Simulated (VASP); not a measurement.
# Ti3C2 (P-6m2) in VASP: single point with r2SCAN

Aim: the single point of Ti3C2 with r2SCAN.

Program: VASP 6.6.1. These are calculated values, not measurements. Logs are shortened: lines on timing, memory, paths and dates and some standing lists are left out, and cuts for length are marked.

**1. The cell of the first run**

It takes space group P-6m2 (No. 187, hexagonal). Conventional cell: a = 3.064 Å, b = 3.064 Å, c = 16.619 Å, α = 90.00°, β = 90.00°, γ = 120.00°. Within 2.7 Å of Ti (site symmetry 3m) lie 3 C at 2.06 Å. Within 2.7 Å of Ti (site symmetry 3m) lie 3 C at 2.06 Å. Ti (site symmetry 3m) has 6 C at 2.19 Å and 12 Ti at 2.95 to 3.06 Å within 3.1 Å. C (site symmetry 3m) has 6 Ti at 2.06 to 2.19 Å within 2.7 Å. C (site symmetry 3m) has 6 Ti at 2.06 to 2.19 Å within 2.7 Å.

**2. Single point, r2SCAN (the distance across one plane changed)**

POSCAR

```
Ti3C2
1.0
   -3.0640472894      0.0000000000      0.0000000000
   -1.5320236447     -2.6535427910      0.0000000000
    0.0000000000      0.0000000000     16.6185180878
Ti C
6 4
Direct
    0.3333333333      0.3333333333      0.5405635128
    0.6666666667      0.6666666667      0.0856938906
    0.6666666667      0.6666666667      0.8240453538
    0.3333333333      0.3333333333      0.3691757316
    0.0000000000      0.0000000000      0.6823044333
    0.0000000000      0.0000000000      0.2274348111
    0.6666666667      0.6666666667      0.6042148073
    0.3333333333      0.3333333333      0.1493451852
    0.6666666667      0.6666666667      0.3055244370
    0.3333333333      0.3333333333      0.7603940592
```

INCAR.step1

```
SYSTEM = Ti3C2
ALGO     = Normal         ! electronic algorithm
EDIFF    = 1E-4           ! SCF threshold, eV
ENCUT    = 520            ! plane-wave cutoff, eV
GGA      = PE             ! functional
ISMEAR   = 0              ! smearing method
LASPH    = .TRUE.         ! aspherical terms in the spheres
LCHARG   = .FALSE.        ! write CHGCAR
LREAL    = .FALSE.        ! projectors in reciprocal space
LWAVE    = .TRUE.         ! write WAVECAR
NBANDS   = 55             ! bands
NELM     = 100            ! most SCF steps
PREC     = Accurate       ! precision mode
SIGMA    = 0.15           ! smearing width, eV
```

INCAR.step2

```
SYSTEM = Ti3C2
ALGO     = Normal         ! electronic algorithm
EDIFF    = 1E-6           ! SCF threshold, eV
ENCUT    = 520            ! plane-wave cutoff, eV
ISIF     = 2              ! what is computed and relaxed
ISMEAR   = 0              ! smearing method
ISTART   = 1            
LASPH    = .TRUE.         ! aspherical terms in the spheres
LCHARG   = .TRUE.         ! write CHGCAR
LELF     = .TRUE.         ! ELF
LMIXTAU  = .TRUE.       
LREAL    = .FALSE.        ! projectors in reciprocal space
LVHAR    = .TRUE.       
LWAVE    = .FALSE.        ! write WAVECAR
METAGGA  = R2SCAN         ! meta-GGA
NBANDS   = 55             ! bands
NELM     = 100            ! most SCF steps
PREC     = Accurate       ! precision mode
SIGMA    = 0.15           ! smearing width, eV
```

KPOINTS

```
k-points
0
G
  14 14 3
  0 0 0
```

Potentials or basis: VASP PAW PBE potentials, release 64 (Ti_sv, C).

The run is started by

```
$ cat potpaw_PBE.64/Ti_sv/POTCAR potpaw_PBE.64/C/POTCAR > POTCAR
$ cp INCAR.step1 INCAR
$ mpirun -np 1 vasp_std > vasp.out
$ cp INCAR.step2 INCAR
$ mpirun -np 1 vasp_std > vasp.out
```

OUTCAR:

```text
SYSTEM = Ti3C2
   EDIFF = 1E-6
   ENCUT = 520
   ISIF = 2
   ISMEAR = 0
   ISTART = 1
   LASPH = .TRUE.
   LREAL = .FALSE.
   METAGGA = R2SCAN
   NELM = 100
   PREC = Accurate

 ion  position               nearest neighbor table
   1  0.333  0.333  0.541-   7 2.06   7 2.06   7 2.06   4 2.85
   2  0.667  0.667  0.086-   8 2.06   8 2.06   8 2.06
   3  0.667  0.667  0.824-  10 2.06  10 2.06  10 2.06
   4  0.333  0.333  0.369-   9 2.06   9 2.06   9 2.06   1 2.85
   5  0.000  0.000  0.682-  10 2.19  10 2.19  10 2.19   7 2.19   7 2.19   7 2.19
   6  0.000  0.000  0.227-   8 2.19   9 2.19   8 2.19   9 2.19   8 2.19   9 2.19
   7  0.667  0.667  0.604-   1 2.06   1 2.06   1 2.06   5 2.19   5 2.19   5 2.19
   8  0.333  0.333  0.149-   2 2.06   2 2.06   2 2.06   6 2.19   6 2.19   6 2.19
   9  0.667  0.667  0.306-   4 2.06   4 2.06   4 2.06   6 2.19   6 2.19   6 2.19
  10  0.333  0.333  0.760-   3 2.06   3 2.06   3 2.06   5 2.19   5 2.19   5 2.19

  LATTYP: Found a hexagonal cell.
 ALAT       =     3.0640472894
 C/A-ratio  =     5.4237146226

  Lattice vectors:

 A1 = (   1.5320236447,   2.6535427910,   0.0000000000)
 A2 = (  -3.0640472894,   0.0000000000,   0.0000000000)
 A3 = (   0.0000000000,   0.0000000000,  16.6185180878)

Analysis of symmetry for initial positions (statically):
=====================================================================
 Subroutine PRICEL returns:
 Original cell was already a primitive cell.

 Routine SETGRP: Setting up the symmetry group for a
 hexagonal supercell.

 Subroutine GETGRP returns: Found 12 space group operations
 (whereof  6 operations were pure point group operations)
 out of a pool of 24 trial point group operations.

The static configuration has the point symmetry C_3v.
 The point group associated with its full space group is D_3h.

Analysis of symmetry for dynamics (positions and initial velocities):
=====================================================================
 Subroutine PRICEL returns:
 Original cell was already a primitive cell.

 Routine SETGRP: Setting up the symmetry group for a
 hexagonal supercell.

 Subroutine GETGRP returns: Found 12 space group operations
 (whereof  6 operations were pure point group operations)
 out of a pool of 24 trial point group operations.

The dynamic configuration has the point symmetry C_3v.
 The point group associated with its full space group is D_3h.

 Subroutine INISYM returns: Found 12 space group operations
 (whereof  6 operations are pure point group operations),
 and found     1 'primitive' translations

----------------------------------------------------------------------------------------

                                     Primitive cell

  volume of cell :     135.1182

  direct lattice vectors                    reciprocal lattice vectors
    -3.064047289  0.000000000  0.000000000    -0.326365720  0.188427336  0.000000000
    -1.532023645 -2.653542791  0.000000000     0.000000000 -0.376854673  0.000000000
     0.000000000  0.000000000 16.618518088     0.000000000  0.000000000  0.060173837

  length of vectors
     3.064047289  3.064047289 16.618518088     0.376854673  0.376854673  0.060173837

  position of ions in fractional coordinates (direct lattice)
     0.333333333  0.333333333  0.540563513
     0.666666667  0.666666667  0.085693891
     0.666666667  0.666666667  0.824045354
     0.333333333  0.333333333  0.369175732
     0.000000000  0.000000000  0.682304433
     0.000000000  0.000000000  0.227434811
     0.666666667  0.666666667  0.604214807
     0.333333333  0.333333333  0.149345185
     0.666666667  0.666666667  0.305524437
     0.333333333  0.333333333  0.760394059

  ion indices of the primitive-cell ions
   primitive index   ion index
                 1           1
                 2           2
                 3           3
                 4           4
                 5           5
                 6           6
                 7           7
                 8           8
                 9           9
                10          10

----------------------------------------------------------------------------------------

 KPOINTS: k-points

Automatic generation of k-mesh.
 Grid dimensions read from file:
 generate k-points for:   14   14    3

 Generating k-lattice:

  Cartesian coordinates                     Fractional coordinates (reciprocal lattice)
    -0.023311837  0.013459095  0.000000000     0.071428571  0.000000000  0.000000000
     0.000000000 -0.026918191  0.000000000     0.000000000  0.071428571  0.000000000
     0.000000000  0.000000000  0.020057946     0.000000000  0.000000000  0.333333333

  Length of vectors
     0.026918191  0.026918191  0.020057946

  Shift w.r.t. Gamma in fractional coordinates (k-lattice)
     0.000000000  0.000000000  0.000000000

 Subroutine IBZKPT returns following result:
 ===========================================

 Found     48 irreducible k-points:

 Following reciprocal coordinates:
            Coordinates               Weight
  0.000000  0.000000  0.000000      1.000000
  0.071429  0.000000  0.000000      6.000000
  0.142857  0.000000  0.000000      6.000000
  0.214286 -0.000000  0.000000      6.000000
  0.285714  0.000000  0.000000      6.000000
  0.357143 -0.000000  0.000000      6.000000
[... 16 lines left out ...]
 -0.428571  0.285714  0.000000      6.000000
 -0.357143  0.285714  0.000000      6.000000
 [... further k-points ...]
   k-points           NKPTS =     48   k-points in BZ     NKDIM =     48   number of bands    NBANDS=     55
   number of dos      NEDOS =    301   number of ions     NIONS =     10
   total plane-waves  NPLWV =  72576
   dimension x,y,z NGX =    24 NGY =   24 NGZ =  126
   dimension x,y,z NGXF=    48 NGYF=   48 NGZF=  252
   ions per type =               6   4
   NGX,Y,Z   is equivalent  to a cutoff of  13.02, 13.02, 12.60 a.u.
   NGXF,Y,Z  is equivalent  to a cutoff of  26.04, 26.04, 25.21 a.u.
 SYSTEM =  Ti3C2
   PREC   = accura    normal or accurate (medium, high low for compatibility)
   ISTART =      1    job   : 0-new  1-cont  2-samecut
   ICHARG =      0    charge: 1-file 2-atom 10-const
   ISPIN  =      1    spin polarized calculation?
   LNONCOLLINEAR =      F non collinear calculations
   LSORBIT =      F    spin-orbit coupling
   LASPH  =      T    aspherical Exc in radial PAW
   ENCUT  =  520.0 eV  38.22 Ry    6.18 a.u.   5.70  5.70 30.90*2*pi/ulx,y,z
   NELM   =    100;   NELMIN=  2; NELMDL=  0     # of ELM steps
   EDIFF  = 0.1E-05   stopping-criterion for ELM
   LREAL  =      F    real-space projection
   EDIFFG = 0.1E-04   stopping-criterion for IOM
   NSW    =      0    number of steps for IOM
   IBRION =     -1    ionic relax: 0-MD 1-quasi-New 2-CG
   NFREE  =      0    steps in history (QN), initial steepest desc. (CG)
   ISIF   =      2    stress and relaxation
   ISYM   =      2    0-nonsym 1-usesym 2-fastsym
   POTIM  = 0.5000    time-step for ionic-motion
   TEBEG  =    0.0;   TEEND  =   0.0 temperature during run
   PSTRESS=    0.0 pullay stress
   NELECT =      88.0000    total number of electrons
   NUPDOWN=      -1.0000    fix difference up-down
   EMIN   =  10.00;   EMAX   =-10.00  energy-range for DOS
   EFERMI =   0.00;   METHOD = LEGACY
   ISMEAR =     0;   SIGMA  =   0.15  broadening in eV -4-tet -1-fermi 0-gaus
   EFERMI_NEDOS =   21; number of points for ismear=-14 and -15
   IALGO  =     38    algorithm
   IMIX   =      4    mixing-type and parameters
     AMIX     =   0.40;   BMIX     =  1.00
     AMIX_MAG =   1.60;   BMIX_MAG =  1.00
  volume/ion in A,a.u.               =      13.51        91.18
  Fermi-wavevector in a.u.,A,eV,Ry     =   1.419050  2.681616 27.398100  2.013704
  Thomas-Fermi vector in A             =   2.540111
   LORBIT       =      0    0 simple, 1 ext, 2 COOP (PROOUT), +10 PAW based schemes
   METAGGA = R2SCAN    functional components
   LHFCALC =     F    Hartree Fock is set to
   AEXX    =    0.0000 exact exchange contribution
   IVDW    =     0    specifies the selected vdW correction
   LEPSILON=     F    determine dielectric tensor
   LRPA    =     F    only Hartree local field effects (RPA)
 non-spin polarized calculation
 Gauss-broadening in eV      SIGMA  =   0.15
  energy-cutoff  :      520.00
  volume of cell :      135.12
 maximum number of plane-waves:      3673
   NGX = 11   NGY = 11   NGZ = 61

 number of electron      87.9999976 magnetization

 Free energy of the ion-electron system (eV)
  ---------------------------------------------------
  ext. energy  EPLUGINS =         0.00000000
  ---------------------------------------------------
  free energy    TOTEN  =      -124.54294832 eV

  energy without entropy =     -124.49642706  energy(sigma->0) =     -124.51968769

 E-fermi :   7.7143     XC(G=0): -12.0932

 val. band max:        7.7043128616   @ k =   0.1429   0.0000   0.3333
 cond. band min:       7.7362499448   @ k =   0.4286   0.1429   0.3333
 fundamental gap:      0.0319370831
 Fermi energy:         7.7143160914

 k-point     1 :       0.0000    0.0000    0.0000
  band No.  band energies     occupation
      1     -51.7145      2.00000
      2     -51.7141      2.00000
      3     -51.6819      2.00000
      4     -51.6568      2.00000
      5     -51.5140      2.00000
      6     -51.5130      2.00000
[... 47 lines left out ...]
     54       9.2671      0.00000
     55       9.4323      0.00000

 k-point     2 :       0.0714    0.0000    0.0000
  band No.  band energies     occupation
      1     -51.7118      2.00000
      2     -51.7114      2.00000
      3     -51.6792      2.00000
      4     -51.6542      2.00000
      5     -51.5120      2.00000
      6     -51.5110      2.00000
[... 47 lines left out ...]
     54       9.3675      0.00000
     55       9.3704      0.00000
[... 1216 lines left out ...]
     54      10.4359      0.00000
     55      10.5245      0.00000

 k-point    24 :      -0.3571    0.2857    0.0000
  band No.  band energies     occupation
      1     -51.6533      2.00000
      2     -51.6532      2.00000
      3     -51.6214      2.00000
      4     -51.5962      2.00000
      5     -51.4687      2.00000
      6     -51.4686      2.00000
[... 47 lines left out ...]
     54      10.5358      0.00000
     55      10.5629      0.00000

 [... further k-points ...]
[... 5 lines left out ...]
  --------------------------------------------------------------------------------------
  -------------------------------------------------------------------------------------
  Total        1.9327088      1.9327088     -3.5919129      0.0000000      0.0000000      0.0000000
  in kB       22.9172841     22.9172841    -42.5914595      0.0000000      0.0000000      0.0000000
  external PRESSURE =       1.0810362 kB  Pullay stress =       0.0000000 kB

 VOLUME and BASIS-vectors are now :
 -----------------------------------------------------------------------------
  energy-cutoff  :      520.00
  volume of cell :      135.12
      direct lattice vectors                 reciprocal lattice vectors
    -3.064047289  0.000000000  0.000000000    -0.326365720  0.188427336  0.000000000
    -1.532023645 -2.653542791  0.000000000     0.000000000 -0.376854673  0.000000000
     0.000000000  0.000000000 16.618518088     0.000000000  0.000000000  0.060173837

 POSITION                                       TOTAL-FORCE (eV/Angst)
 -----------------------------------------------------------------------------------
     -1.53202     -0.88451      8.98336        -0.000000     -0.000000     -0.028278
     -3.06405     -1.76903      1.42411         0.000000      0.000000     -0.340613
     -3.06405     -1.76903     13.69441         0.000000      0.000000      0.340613
     -1.53202     -0.88451      6.13515        -0.000000     -0.000000      0.028278
      0.00000      0.00000     11.33889         0.000000      0.000000     -0.036508
      0.00000      0.00000      3.77963         0.000000      0.000000      0.036508
     -3.06405     -1.76903     10.04115        -0.000000     -0.000000      0.007991
     -1.53202     -0.88451      2.48190         0.000000      0.000000     -0.452535
     -3.06405     -1.76903      5.07736        -0.000000      0.000000     -0.007991
     -1.53202     -0.88451     12.63662         0.000000      0.000000      0.452535
 -----------------------------------------------------------------------------------
    total drift:                               -0.000000     -0.000000     -0.000030

  FREE ENERGIE OF THE ION-ELECTRON SYSTEM (eV)
  ---------------------------------------------------
  free  energy   TOTEN  =      -124.5429483229 eV

  energy  without entropy=     -124.4964270639  energy(sigma->0) =     -124.51968769
```

Wall time 24 min (1 thread of Intel Xeon Platinum 8259CL at 2.50GHz (Skylake/Cascade Lake), shared host); peak memory 0.44 GiB.

What came out:

| Property | Result |
| --- | --- |
| Free energy | -124.5429 eV |
| Pressure | 0.1 GPa |
| Largest force | 0.453 eV/Å |
| Band gap on the k mesh | zero (bands 44 and 45 overlap by 0.65 eV) |

Forces on the atoms (eV/Å):
```
Ti   0.000  0.000 -0.028
Ti   0.000  0.000 -0.341
Ti   0.000  0.000  0.341
Ti   0.000  0.000  0.028
Ti   0.000  0.000 -0.037
Ti   0.000  0.000  0.037
C    0.000  0.000  0.008
C    0.000  0.000 -0.453
C    0.000  0.000 -0.008
C    0.000  0.000  0.453
```

Caveat: the cell differs from its parent crystal (the distance across one plane changed); the stress differs along the axes, from -4 to 2 GPa; the PAW data sets were made with another functional, which shifts forces and pressure a little.

The gap in the log of VASP goes by the Fermi energy; the results here count the filled bands.